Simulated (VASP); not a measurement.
VSi16, 17 atoms in the cell. The structure is cubic, space group F-43m (No. 216). The conventional cell has a = 10.874 Å, b = 10.874 Å, c = 10.874 Å, α = 90.00°, β = 90.00°, γ = 90.00°. V (site symmetry -43m) has 10 Si at 2.44 to 2.74 Å within 3.2 Å. Within 3.0 Å of Si (site symmetry -43m) lie 4 Si at 2.26 Å. Within 3.1 Å of Si (site symmetry 2mm) lie 4 Si at 2.35 to 2.40 Å and 1 V at 2.74 Å. Si (site symmetry -43m) has 4 Si at 2.34 Å within 3.1 Å. Within 3.0 Å of Si (site symmetry 3m) lie 4 Si at 2.26 to 2.40 Å and 1 V at 2.44 Å. Si (site symmetry 3m) has 4 Si at 2.34 to 2.35 Å within 3.1 Å. 

- Program: VASP 6.6.1
- Task: single point
- Functional: PBEsol
- Potentials or basis: VASP PAW PBE potentials, release 64 (V_sv, Si)
- Cutoff: 520 eV
- k mesh: 3 × 3 × 3
- Occupations: gaussian, width 0.05 eV
- Spin: collinear spin, ferromagnetic start
- Starting moments: [1.25, 0.0, 0.0, 0.0, 0.0, 0.0, 0.0, 0.0, 0.0, 0.0, 0.0, 0.0, 0.0, 0.0, 0.0, 0.0, 0.0] μB
- Fixed moment: 1.25 μB
- Hubbard terms: V d U = 3.0 eV
- Dipole correction: no
- Further INCAR settings: LREAL = Auto; ALGO = Normal; EDIFF = 1e-06; NBANDS = 56

Potentials or basis: VASP PAW PBE potentials, release 64 (V_sv, Si).

Command:

```console
$ cat potpaw_PBE.64/V_sv/POTCAR potpaw_PBE.64/Si/POTCAR > POTCAR
$ mpirun -np 1 vasp_std > vasp.out
```

Hardware: 1 thread of Intel(R) Xeon(R) 6975P-C (Granite Rapids), with other jobs on the host.

Question: Estimate the wall time of this run.

Answer: Run time: 3.8 min on 1 thread of Intel(R) Xeon(R) 6975P-C (Granite Rapids), on a shared host, peak memory 0.66 GiB. Counts: scf iterations 18, k points 4.
